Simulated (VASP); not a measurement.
# GaN (P6_3mc) in VASP: a series of runs

GaN is run at these levels: PBE, PBE+D4; tasks: single point.

Program: VASP 6.6.1. These are calculated values, not measurements. Logs are shortened: lines on timing, memory, paths and dates and some standing lists are left out, and cuts for length are marked.

## 1. The cell of the first run

The structure is hexagonal, space group P6_3mc (No. 186). Conventional cell: a = 3.218 Å, b = 3.218 Å, c = 5.243 Å, α = 90.00°, β = 90.00°, γ = 120.00°. Within 2.6 Å of Ga (site symmetry 3m) lie 4 N at 1.97 to 1.98 Å. Within 2.6 Å of N (site symmetry 3m) lie 4 Ga at 1.97 to 1.98 Å.

## 2. Single point, PBE

Input file INCAR:

```
PREC = Accurate
ENCUT = 520
EDIFF = 1E-6
ISMEAR = 0
SIGMA = 0.02
LREAL = False
LASPH = True
NELM = 80
ALGO = Normal
ISIF = 2
LWAVE = False
LCHARG = False
GGA = PE
NBANDS = 26
```

Input file KPOINTS:

```
Automatic mesh
0
Gamma
  12 12 6
```

Input file POSCAR:

```
GaN
1.0
    3.2183708151      0.0000000000      0.0000000000
   -1.6091854076      2.7871908847      0.0000000000
    0.0000000000      0.0000000000      5.2431684049
Ga N
2 2
Direct
    0.6666666667      0.3333333333      0.4991348624
    0.3333333333      0.6666666667      0.9991348624
    0.6666666667      0.3333333333      0.8758651376
    0.3333333333      0.6666666667      0.3758651376
```

Potentials or basis: VASP PAW PBE potentials, release 64 (Ga_d, N).

On the command line:

```
$ cat potpaw_PBE.64/Ga_d/POTCAR potpaw_PBE.64/N/POTCAR > POTCAR
$ mpirun -np 1 vasp_std > vasp.out
```

OUTCAR:

```text
PREC = Accurate
   ENCUT = 520
   EDIFF = 1E-6
   ISMEAR = 0
   LREAL = False
   LASPH = True
   NELM = 80
   ISIF = 2
   GGA = PE

 ion  position               nearest neighbor table
   1  0.667  0.333  0.499-   4 1.97   4 1.97   4 1.97   3 1.98
   2  0.333  0.667  0.999-   3 1.97   3 1.97   3 1.97   4 1.98
   3  0.667  0.333  0.876-   2 1.97   2 1.97   2 1.97   1 1.98
   4  0.333  0.667  0.376-   1 1.97   1 1.97   1 1.97   2 1.98

  LATTYP: Found a hexagonal cell.
 ALAT       =     3.2183708151
 C/A-ratio  =     1.6291374444

  Lattice vectors:

 A1 = (   3.2183708151,   0.0000000000,   0.0000000000)
 A2 = (  -1.6091854076,   2.7871908847,   0.0000000000)
 A3 = (   0.0000000000,   0.0000000000,   5.2431684049)

Analysis of symmetry for initial positions (statically):
=====================================================================
 Subroutine PRICEL returns:
 Original cell was already a primitive cell.

 Routine SETGRP: Setting up the symmetry group for a
 hexagonal supercell.

 Subroutine GETGRP returns: Found 12 space group operations
 (whereof  6 operations were pure point group operations)
 out of a pool of 24 trial point group operations.

The static configuration has the point symmetry C_3v.
 The point group associated with its full space group is C_6v.

Analysis of symmetry for dynamics (positions and initial velocities):
=====================================================================
 Subroutine PRICEL returns:
 Original cell was already a primitive cell.

 Routine SETGRP: Setting up the symmetry group for a
 hexagonal supercell.

 Subroutine GETGRP returns: Found 12 space group operations
 (whereof  6 operations were pure point group operations)
 out of a pool of 24 trial point group operations.

The dynamic configuration has the point symmetry C_3v.
 The point group associated with its full space group is C_6v.

 Subroutine INISYM returns: Found 12 space group operations
 (whereof  6 operations are pure point group operations),
 and found     1 'primitive' translations

----------------------------------------------------------------------------------------

                                     Primitive cell

  volume of cell :      47.0323

  direct lattice vectors                    reciprocal lattice vectors
     3.218370815  0.000000000  0.000000000     0.310716216  0.179392091  0.000000000
    -1.609185408  2.787190885  0.000000000     0.000000000  0.358784181  0.000000000
     0.000000000  0.000000000  5.243168405     0.000000000  0.000000000  0.190724372

  length of vectors
     3.218370815  3.218370815  5.243168405     0.358784181  0.358784181  0.190724372

  position of ions in fractional coordinates (direct lattice)
     0.666666667  0.333333333  0.499134862
     0.333333333  0.666666667  0.999134862
     0.666666667  0.333333333  0.875865138
     0.333333333  0.666666667  0.375865138

  ion indices of the primitive-cell ions
   primitive index   ion index
                 1           1
                 2           2
                 3           3
                 4           4

----------------------------------------------------------------------------------------

 KPOINTS: Automatic mesh

Automatic generation of k-mesh.
 Grid dimensions read from file:
 generate k-points for:   12   12    6

 Generating k-lattice:

  Cartesian coordinates                     Fractional coordinates (reciprocal lattice)
     0.025893018  0.014949341  0.000000000     0.083333333  0.000000000  0.000000000
     0.000000000  0.029898682  0.000000000     0.000000000  0.083333333  0.000000000
     0.000000000  0.000000000  0.031787395     0.000000000  0.000000000  0.166666667

  Length of vectors
     0.029898682  0.029898682  0.031787395

  Shift w.r.t. Gamma in fractional coordinates (k-lattice)
     0.000000000  0.000000000  0.000000000

 Subroutine IBZKPT returns following result:
 ===========================================

 Found     76 irreducible k-points:

 Following reciprocal coordinates:
            Coordinates               Weight
  0.000000  0.000000  0.000000      1.000000
  0.083333 -0.000000  0.000000      6.000000
  0.166667 -0.000000  0.000000      6.000000
  0.250000 -0.000000  0.000000      6.000000
  0.333333 -0.000000  0.000000      6.000000
  0.416667 -0.000000  0.000000      6.000000
[... 16 lines left out ...]
  0.250000 -0.000000  0.166667     12.000000
  0.333333 -0.000000  0.166667     12.000000
 [... further k-points ...]
   k-points           NKPTS =     76   k-points in BZ     NKDIM =     76   number of bands    NBANDS=     26
   number of dos      NEDOS =    301   number of ions     NIONS =      4
   total plane-waves  NPLWV =  23040
   dimension x,y,z NGX =    24 NGY =   24 NGZ =   40
   dimension x,y,z NGXF=    48 NGYF=   48 NGZF=   80
   ions per type =               2   2
   NGX,Y,Z   is equivalent  to a cutoff of  12.40, 12.40, 12.68 a.u.
   NGXF,Y,Z  is equivalent  to a cutoff of  24.79, 24.79, 25.37 a.u.
 SYSTEM =  unknown system
   PREC   = accura    normal or accurate (medium, high low for compatibility)
   ISTART =      0    job   : 0-new  1-cont  2-samecut
   ICHARG =      2    charge: 1-file 2-atom 10-const
   ISPIN  =      1    spin polarized calculation?
   LNONCOLLINEAR =      F non collinear calculations
   LSORBIT =      F    spin-orbit coupling
   LASPH  =      T    aspherical Exc in radial PAW
   ENCUT  =  520.0 eV  38.22 Ry    6.18 a.u.   5.98  5.98  9.75*2*pi/ulx,y,z
   NELM   =     80;   NELMIN=  2; NELMDL= -5     # of ELM steps
   EDIFF  = 0.1E-05   stopping-criterion for ELM
   LREAL  =      F    real-space projection
   EDIFFG = 0.1E-04   stopping-criterion for IOM
   NSW    =      0    number of steps for IOM
   IBRION =     -1    ionic relax: 0-MD 1-quasi-New 2-CG
   NFREE  =      0    steps in history (QN), initial steepest desc. (CG)
   ISIF   =      2    stress and relaxation
   ISYM   =      2    0-nonsym 1-usesym 2-fastsym
   POTIM  = 0.5000    time-step for ionic-motion
   TEBEG  =    0.0;   TEEND  =   0.0 temperature during run
   PSTRESS=    0.0 pullay stress
   NELECT =      36.0000    total number of electrons
   NUPDOWN=      -1.0000    fix difference up-down
   EMIN   =  10.00;   EMAX   =-10.00  energy-range for DOS
   EFERMI =   0.00;   METHOD = LEGACY
   ISMEAR =     0;   SIGMA  =   0.02  broadening in eV -4-tet -1-fermi 0-gaus
   EFERMI_NEDOS =   21; number of points for ismear=-14 and -15
   IALGO  =     38    algorithm
   IMIX   =      4    mixing-type and parameters
     AMIX     =   0.40;   BMIX     =  1.00
     AMIX_MAG =   1.60;   BMIX_MAG =  1.00
  volume/ion in A,a.u.               =      11.76        79.35
  Fermi-wavevector in a.u.,A,eV,Ry     =   1.497534  2.829930 30.512550  2.242609
  Thomas-Fermi vector in A             =   2.609410
   LORBIT       =      0    0 simple, 1 ext, 2 COOP (PROOUT), +10 PAW based schemes
   GGA     = PE    functional components
   LHFCALC =     F    Hartree Fock is set to
   AEXX    =    0.0000 exact exchange contribution
   IVDW    =     0    specifies the selected vdW correction
   LEPSILON=     F    determine dielectric tensor
   LRPA    =     F    only Hartree local field effects (RPA)
 non-spin polarized calculation
 Gauss-broadening in eV      SIGMA  =   0.02
  energy-cutoff  :      520.00
  volume of cell :       47.03
 maximum number of plane-waves:      1290
 NGX is ok and might be reduce to    24
   NGX = 11   NGY = 11   NGZ = 19

 number of electron      35.9999957 magnetization

 Free energy of the ion-electron system (eV)
  ---------------------------------------------------
  ext. energy  EPLUGINS =         0.00000000
  ---------------------------------------------------
  free energy    TOTEN  =       -24.32786859 eV

  energy without entropy =      -24.32786859  energy(sigma->0) =      -24.32786859

 E-fermi :   5.1653     XC(G=0): -11.5151

 val. band max:        5.0086713314   @ k =   0.0000   0.0000   0.0000
 cond. band min:       6.7245688389   @ k =   0.0000   0.0000   0.0000
 fundamental gap:      1.7158975075
 Fermi energy:         5.1652695131

 k-point     1 :       0.0000    0.0000    0.0000
  band No.  band energies     occupation
      1     -10.7266      2.00000
      2      -9.9034      2.00000
      3      -8.4117      2.00000
      4      -8.3974      2.00000
      5      -8.3974      2.00000
      6      -8.3416      2.00000
[... 18 lines left out ...]
     25      16.4967      0.00000
     26      16.4967      0.00000

 k-point     2 :       0.0833   -0.0000    0.0000
  band No.  band energies     occupation
      1     -10.6623      2.00000
      2      -9.8876      2.00000
      3      -8.4058      2.00000
      4      -8.3881      2.00000
      5      -8.3737      2.00000
      6      -8.3344      2.00000
[... 18 lines left out ...]
     25      16.1517      0.00000
     26      16.6458      0.00000

 k-point     3 :       0.1667   -0.0000    0.0000
  band No.  band energies     occupation
      1     -10.4885      2.00000
      2      -9.8492      2.00000
      3      -8.3835      2.00000
      4      -8.3655      2.00000
      5      -8.3201      2.00000
      6      -8.2947      2.00000
[... 18 lines left out ...]
     25      16.1661      0.00000
     26      16.9982      0.00000

 k-point     4 :       0.2500   -0.0000    0.0000
  band No.  band energies     occupation
      1     -10.2634      2.00000
      2      -9.8076      2.00000
      3      -8.3604      2.00000
      4      -8.3432      2.00000
      5      -8.2816      2.00000
      6      -8.2482      2.00000
[... 18 lines left out ...]
     25      16.2716      0.00000
     26      17.4684      0.00000
[... 496 lines left out ...]
      1     -10.4234      2.00000
      2      -9.8661      2.00000
      3      -8.3800      2.00000
      4      -8.3624      2.00000
      5      -8.3246      2.00000
      6      -8.3010      2.00000
[... 18 lines left out ...]
     25      15.7800      0.00000
     26      16.7994      0.00000

 k-point    23 :       0.2500   -0.0000    0.1667
  band No.  band energies     occupation
      1     -10.2121      2.00000
      2      -9.8170      2.00000
      3      -8.3606      2.00000
      4      -8.3373      2.00000
      5      -8.2937      2.00000
      6      -8.2549      2.00000
[... 18 lines left out ...]
     25      15.9153      0.00000
     26      17.3064      0.00000

 k-point    24 :       0.3333   -0.0000    0.1667
  band No.  band energies     occupation
      1     -10.0303      2.00000
      2      -9.7810      2.00000
      3      -8.3521      2.00000
      4      -8.3228      2.00000
      5      -8.2688      2.00000
      6      -8.2107      2.00000
[... 18 lines left out ...]
     25      16.1692      0.00000
     26      17.8813      0.00000

 [... further k-points ...]
[... 5 lines left out ...]
  --------------------------------------------------------------------------------------
  -------------------------------------------------------------------------------------
  Total        0.0361501      0.0361501      0.0455543     -0.0000000      0.0000000      0.0000000
  in kB        1.2314685      1.2314685      1.5518264     -0.0000000      0.0000000      0.0000000
  external PRESSURE =       1.3382545 kB  Pullay stress =       0.0000000 kB

 VOLUME and BASIS-vectors are now :
 -----------------------------------------------------------------------------
  energy-cutoff  :      520.00
  volume of cell :       47.03
      direct lattice vectors                 reciprocal lattice vectors
     3.218370815  0.000000000  0.000000000     0.310716216  0.179392091  0.000000000
    -1.609185408  2.787190885  0.000000000     0.000000000  0.358784181  0.000000000
     0.000000000  0.000000000  5.243168405     0.000000000  0.000000000  0.190724372

 POSITION                                       TOTAL-FORCE (eV/Angst)
 -----------------------------------------------------------------------------------
      1.60919      0.92906      2.61705         0.000000     -0.000000     -0.000120
     -0.00000      1.85813      5.23863        -0.000000      0.000000     -0.000120
      1.60919      0.92906      4.59231        -0.000000     -0.000000      0.000120
     -0.00000      1.85813      1.97072         0.000000      0.000000      0.000120
 -----------------------------------------------------------------------------------
    total drift:                               -0.000001     -0.000001     -0.001211

  FREE ENERGIE OF THE ION-ELECTRON SYSTEM (eV)
  ---------------------------------------------------
  free  energy   TOTEN  =       -24.3278685903 eV

  energy  without entropy=      -24.3278685903  energy(sigma->0) =      -24.32786859
```

Run time: 70 s. Hardware: 1 thread of Intel Xeon Platinum 8375C at 2.90GHz (Ice Lake), shared host; peak memory 0.21 GiB.

Results:

| Quantity | Value |
| --- | --- |
| Free energy | -24.3279 eV |
| Pressure | 0.1 GPa |
| Band gap on the k mesh | 1.72 eV, direct |

Levels at points of the mesh, in eV from the valence-band top:
```
           k point  band 16  band 17  band 18  band 19  band 20  band 21
(0.00, 0.00, 0.00)    -0.04     0.00     0.00     1.72     4.07     9.02
(0.50, 0.00, 0.00)    -2.64    -2.11    -0.96     4.98     5.37     5.98
(0.00, 0.00, 0.50)    -0.51    -0.51    -0.51     4.06     4.06     8.31
(0.50, 0.00, 0.50)    -1.87    -1.83    -1.83     4.31     4.31     7.58
```

As with any semilocal functional, this PBE gap is likely too small.

## 3. Single point, PBE+D4

Input file INCAR:

```
PREC = Accurate ; ENCUT = 520
EDIFF = 1E-7 ; ISMEAR = 0
SIGMA = 0.02 ; LREAL = False
LASPH = True ; NELM = 80
ALGO = Normal ; ISIF = 2
LWAVE = False ; LCHARG = False
GGA = PE ; IVDW = 13
NBANDS = 26
```

KPOINTS is that of step 2.

POSCAR is that of step 2.

Potentials or basis: VASP PAW PBE potentials, release 64 (Ga_d, N).

On the command line:

```
$ cat potpaw_PBE.64/Ga_d/POTCAR potpaw_PBE.64/N/POTCAR > POTCAR
$ mpirun -np 1 vasp_std > vasp.out
```

Run time: 65 s. Hardware: 1 thread of Intel Xeon Platinum 8375C at 2.90GHz (Ice Lake), shared host; peak memory 0.21 GiB.

It converged, with:

| Quantity | Value |
| --- | --- |
| Free energy | -25.8843 eV |
| Pressure | -5.3 GPa |
| Band gap on the k mesh | 1.72 eV, direct |
| Dispersion energy per atom | -0.389 eV |

Stress tensor (GPa, compression positive):
```
-5.30  0.00  0.00
 0.00 -5.30  0.00
 0.00  0.00 -5.22
```

Levels at points of the mesh, in eV from the valence-band top:
```tsv
k point	band 14	band 15	band 16	band 17	band 18	band 19	band 20	band 21	band 22	band 23
(0.00, 0.00, 0.00)	-1.00	-1.00	-0.04	0.00	0.00	1.72	4.07	9.02	9.73	9.73
(0.50, 0.00, 0.00)	-5.19	-4.07	-2.64	-2.11	-0.96	4.98	5.37	5.98	8.35	10.17
(0.00, 0.00, 0.50)	-3.79	-0.51	-0.51	-0.51	-0.51	4.06	4.06	8.31	8.31	10.24
(0.50, 0.00, 0.50)	-6.44	-1.87	-1.87	-1.83	-1.83	4.31	4.31	7.58	7.58	9.80
```
